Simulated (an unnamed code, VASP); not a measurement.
# TiGe4: VASP beside the unnamed code

```xyz
5
Lattice="4.7863 0.0000 0.0000 0.0000 4.7863 0.0000 0.0000 0.0000 4.7863" Properties=species:S:1:pos:R:3 pbc="T T T"
Ti    0.0000    0.0000    0.0000
Ge    1.4693    1.4693    1.4693
Ge    3.3170    3.3170    1.4693
Ge    1.4693    3.3170    3.3170
Ge    3.3170    1.4693    3.3170
```

Change from the starting cell: species swapped into the SnI4 type (P-43m, No. 215).

Alike in both runs: functional PBE; k mesh 4 × 4 × 4; occupations gaussian, width 0.1 eV; no spin polarisation.

The unnamed code relaxed the structure, and its values are those at the end. VASP's run is a single point on that final structure, the one shown.

|  | VASP | unnamed code |
| --- | --- | --- |
| version | VASP 6.6.1 | unnamed code |
| potentials or method | VASP PAW PBE potentials, release 64 (Ti_sv, Ge_d) | scalar-relativistic, plane waves, PAW |
| plane-wave cutoff (eV) | 520 | 420 |
| valence electrons in the cell | 68 | 68 |

```tsv
	VASP	unnamed code	unnamed code less VASP
gap on the k mesh at the Fermi level (eV)	none	none	-
pressure (GPa)	0.0	0.0	-0.01
rms of the force components (eV/Å)	0.011	0.007	-0.0038
```

A gap of «none» marks a metal or a gap that the smearing closes. With one functional, cell and mesh, what is left measures potentials, basis and numerics.

Run times:

|  | VASP | unnamed code |
| --- | --- | --- |
| wall time | not given | 60 s |
| run on | 1 core | 1 thread |
| processor | Intel Xeon 6975P-C (Granite Rapids) | Intel Xeon at 2.5 GHz (Skylake/Cascade Lake) |
| launch command | `mpirun -np 1 vasp_std > vasp.out` | `dft run input.yaml --threads 1 --pin off --max-ram 2560MiB --backend cpu --events-out ev --progress --plain --runs-dir out` |

Each time is that of a single run on a shared host, so it is rough. The unnamed code's time covers its whole relaxation, of 7 steps. The unnamed code was a development build.
